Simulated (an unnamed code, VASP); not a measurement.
**AlNi3 in VASP and in the unnamed code**

```
Al Ni
1.0
     0.20978    2.93655    2.93655
     2.93655    0.20978    2.93655
     2.93655    2.93655    0.20978
Al Ni
1 3
Cartesian
  3.0414 3.0414 3.0414
  1.5207 1.5207 1.5207
  0.0000 0.0000 0.0000
  4.5622 4.5622 4.5622
```

Alike in both runs: task single point; functional PBEsol; k mesh 14 × 14 × 14; occupations gaussian, width 0.15 eV; no spin polarisation.

```csv
,VASP,unnamed code
version,VASP 6.6.1,unnamed code
potentials or method,"VASP PAW PBE potentials, release 64 (Al, Ni)","scalar-relativistic, plane waves, PAW"
plane-wave cutoff (eV),520,520
valence electrons in the cell,33,57
```

VASP gave:

- gap on the k mesh at the Fermi level (eV): none
- pressure (GPa): -3.5
- traceless stress, the component that is largest in VASP (GPa): -8.00
- rms of the force components (eV/Å): 0.031

Task: Estimate the unnamed code's values.

Result: gap on the k mesh at the Fermi level (eV): none; pressure (GPa): -3.6; traceless stress, the component that is largest in VASP (GPa): -8.07; rms of the force components (eV/Å): 0.035.

VASP's potentials were made for PBE, not for PBEsol, and the unnamed code warns of the same on its side. Atom by atom the forces differ by 0.003 eV/Å (rms over components). A gap of «none» marks a metal or a gap that the smearing closes. VASP's potentials hold 33 valence electrons a cell and the unnamed code's 57, so a difference there can come from the potentials and not from the codes.

How long it took:

- unnamed code: 10 s of wall time on 4 threads of an AMD EPYC 7R43 (Zen 3), started by `dft run input.yaml --threads 4 --pin off --max-ram 8192MiB --backend cpu --events-out ev --progress --plain --runs-dir out`.

Each run was timed once on a shared host, so it is rough. A time includes anything else that the run computed. The unnamed code was a development build.
